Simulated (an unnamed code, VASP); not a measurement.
Two plane-wave programs on Cu

```
Cu
1.0
     0.00000    1.78872    1.78872
     1.78872    0.00000    1.78872
     1.78872    1.78872    0.00000
Cu
1
Direct
  0.00000 0.00000 0.00000
```

Alike in both runs: task single point; functional PBE; k mesh 8 × 8 × 8; occupations gaussian, width 0.1 eV; no spin polarisation.

|  | VASP | unnamed code |
| --- | --- | --- |
| version | VASP 6.6.1 | unnamed code |
| potentials or method | VASP PAW PBE potentials, release 64 (Cu) | scalar-relativistic, plane waves, PAW |
| plane-wave cutoff (eV) | 520 | 420 |
| valence electrons in the cell | 11 | 19 |

The unnamed code gave:

```
gap on the k mesh at the Fermi level (eV) : none
pressure (GPa)                            : 7.8
```

**Question.** Estimate VASP's values.

**Answer.** gap on the k mesh at the Fermi level (eV): none; pressure (GPa): 8.3.

A gap of «none» marks a metal or a gap that the smearing closes. With one functional, cell and mesh, what is left measures potentials, basis and numerics. VASP's potentials hold 11 valence electrons a cell and the unnamed code's 19, so a difference there can come from the potentials and not from the codes.

The k mesh is coarse, so the values compare programs but aren't converged.

How long it took:

|  | VASP | unnamed code |
| --- | --- | --- |
| wall time | not given | 1.2 s |
| run on | 1 core | 4 threads |
| processor | Intel Xeon 8259CL | Intel Xeon at 2.7 GHz |
| launch command | `mpirun -np 1 vasp_std > vasp.out` | `dft run input.yaml --threads 4 --pin off --max-ram 8192MiB --backend cpu --events-out ev --progress --plain --runs-dir out` |

Each time is that of a single run on a host shared with other jobs, which can slow it. A time includes anything else that the run computed. The unnamed code was a development build.
